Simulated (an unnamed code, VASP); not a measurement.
## Two plane-wave programs on RuF2

```
Ru F
1.0
     0.00000    2.74344    2.74344
     2.74344    0.00000    2.74344
     2.74344    2.74344    0.00000
Ru F
1 2
Direct
  0.00000 0.00000 0.00000
  0.75000 0.75000 0.75000
  0.25000 0.25000 0.25000
```

Alike in both runs: functional PBE; k mesh 14 × 14 × 14; occupations gaussian, width 0.1 eV; collinear spin.

The unnamed code relaxed the structure, and its values are those at the end. VASP's run is a single point on that final structure, the one shown.

|  | VASP | unnamed code |
| --- | --- | --- |
| version | VASP 6.6.1 | unnamed code |
| potentials or method | VASP PAW PBE potentials, release 64 (Ru_pv, F) | scalar-relativistic, plane waves, PAW |
| plane-wave cutoff (eV) | 520 | 420 |
| valence electrons in the cell | 28 | 30 |

The unnamed code gave:

```
gap on the k mesh at the Fermi level (eV)                     : none
pressure (GPa)                                                : 0.0
net moment per atom (μB)                                      : 1.33
size of the moment on the site where the two differ most (μB) : 3.05
```

Question: Estimate VASP's values.

Answer: gap on the k mesh at the Fermi level (eV): none; pressure (GPa): -0.2; net moment per atom (μB): 1.33; size of the moment on the site where the two differ most (μB): 3.45.

Site moments also hang on the region over which each program counts them. A gap of «none» marks a metal or a gap that the smearing closes. VASP's potentials hold 28 valence electrons a cell and the unnamed code's 30, so a difference there can come from the potentials and not from the codes.

Cost of the runs:

- unnamed code: 24 s of wall time on 1 thread of an Arm Neoverse V2, started by `dft run input.yaml --threads 1 --pin off --max-ram 2560MiB --backend cpu --events-out ev --progress --plain --runs-dir out`.

Each run was timed once on a host shared with other jobs, which can slow it. The unnamed code's time covers its whole relaxation, of 2 steps. The unnamed code was a development build.
